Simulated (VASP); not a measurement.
A run of VASP 6.6.1 is set up as follows.

File INCAR:

```
  ALGO = Fast
  EDIFF = 1E-7
  ENCUT = 520
  GGA = PE
  ISIF = 2
  ISMEAR = 0
  LASPH = True
  LCHARG = False
  LREAL = False
  LWAVE = False
  NBANDS = 43
  NELM = 80
  PREC = Accurate
  SIGMA = 0.1
```

The input KPOINTS:

```
k-points
0
Gamma
  6 6 6
```

POSCAR

```
Cr2Ni
1.0
    0.0000000000      3.2781894464      3.2781894464
    3.2781894464      0.0000000000      3.2781894464
    3.2781894464      3.2781894464      0.0000000000
Cr Ni
4 2
Direct
    0.6250000000      0.6250000000      0.6250000000
    0.1250000000      0.6250000000      0.6250000000
    0.6250000000      0.6250000000      0.1250000000
    0.6250000000      0.1250000000      0.6250000000
    0.0000000000      0.0000000000      0.0000000000
    0.2500000000      0.2500000000      0.2500000000
```

Potentials or basis: VASP PAW PBE potentials, release 64 (Cr_pv, Ni).

Run with:

```sh
$ cat potpaw_PBE.64/Cr_pv/POTCAR potpaw_PBE.64/Ni/POTCAR > POTCAR
$ mpirun -np 1 vasp_std > vasp.out
```

(1) Predict the pressure.

(2) Predict the band gap on the k mesh.

Answers

(1) 0.4 GPa.

(2) zero (band 34 reaches 11.23 eV, above the bottom of band 35 at 9.71 eV).

Caveat: the run has no spin polarisation.

Timing: the PBE single point behind this (6 atoms in its input) took 1.8 min on one MPI rank of Intel Xeon Platinum 8375C (Ice Lake). The host was shared with other jobs.
